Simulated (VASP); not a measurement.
## Al3Sb2P: relaxation of cell and atoms with PBE

Al3Sb2P:

```
CELL_PARAMETERS angstrom
4.07830 0.00000 0.00000
0.00000 4.07830 0.00000
0.00000 0.00000 8.59863
ATOMIC_POSITIONS crystal
Al 0.50000 0.00000 0.01602
Al 0.00000 0.50000 0.01602
Al 0.00000 0.00000 0.21556
Sb 0.50000 0.50000 0.37330
Sb 0.00000 0.00000 0.52632
P 0.50000 0.50000 0.85277
```

The cell was generated, and may not be a known phase.

```json
{
 "Program": "VASP 6.6.1",
 "Task": "relaxation of cell and atoms",
 "Functional": "PBE",
 "Potentials or basis": "VASP PAW PBE potentials, release 64 (Al, Sb, P)",
 "Cutoff": "600 eV",
 "k mesh": "10 × 10 × 6",
 "Occupations": "gaussian, width 0.1 eV",
 "Spin": "no spin polarisation",
 "Dipole correction": "no",
 "Further INCAR settings": "ALGO = Normal; EDIFF = 1e-06; IBRION = 2; EDIFFG = -0.01; NSW = 100; ISIF = 3"
}
```

The relaxed volume is 23.83 Å³/atom and the relaxed cell is a = 4.077 Å, b = 4.077 Å, c = 8.602 Å, α = 90.00°, β = 90.00°, γ = 90.00°. The space group after relaxing (to 0.1 Å) is P4mm (No. 99). The energy gained by relaxing is 0.0 meV/atom and the ionic steps are 3. The pressure after relaxing is 0.0 GPa, the largest force after relaxing is 0.004 eV/Å and the band gap on the k mesh is zero (bands 12 and 13 overlap by 1.95 eV).

Forces in eV/Å, atoms in the order of the input:
```
Al   0.000  0.000 -0.003
Al   0.000  0.000 -0.003
Al   0.000  0.000  0.004
Sb   0.000  0.000 -0.003
Sb   0.000  0.000  0.001
P    0.000  0.000  0.004
```

Final structure:
```
Al Sb P
1.0
     4.07671    0.00000    0.00000
     0.00000    4.07671    0.00000
     0.00000    0.00000    8.60242
Al Sb P
3 2 1
Cartesian
  2.0384 0.0000 0.1373
  0.0000 2.0384 0.1373
  0.0000 0.0000 1.8525
  2.0384 2.0384 3.2107
  0.0000 0.0000 4.5298
  2.0384 2.0384 7.3371
```

Levels at points of the mesh, in eV from the Fermi level:
| k point | band 9 | band 10 | band 11 | band 12 | band 13 | band 14 | band 15 | band 16 |
| --- | --- | --- | --- | --- | --- | --- | --- | --- |
| (0.00, 0.00, 0.00) | -2.11 | -2.11 | -0.48 | -0.29 | 0.59 | 0.59 | 1.11 | 2.24 |
| (0.50, 0.00, 0.00) | -1.95 | -1.14 | -0.22 | -0.08 | 0.58 | 0.77 | 1.57 | 1.75 |
| (0.50, 0.50, 0.00) | -3.47 | -2.71 | -2.36 | -2.36 | -0.53 | 1.60 | 1.87 | 1.87 |
| (0.00, 0.00, 0.50) | -2.28 | -1.22 | -0.69 | -0.27 | 0.97 | 0.97 | 1.89 | 2.06 |
| (0.50, 0.00, 0.50) | -2.34 | -0.16 | -0.14 | -0.12 | 0.61 | 0.72 | 1.12 | 2.07 |
| (0.50, 0.50, 0.50) | -3.07 | -2.27 | -1.81 | -1.81 | -1.43 | 0.40 | 0.72 | 0.72 |

Wall time 9 min on 1 thread of Intel Xeon 8259CL, on a shared host, peak memory 0.48 GiB.

Caveat: spin-orbit coupling is left out, which moves the levels of the heavy elements.
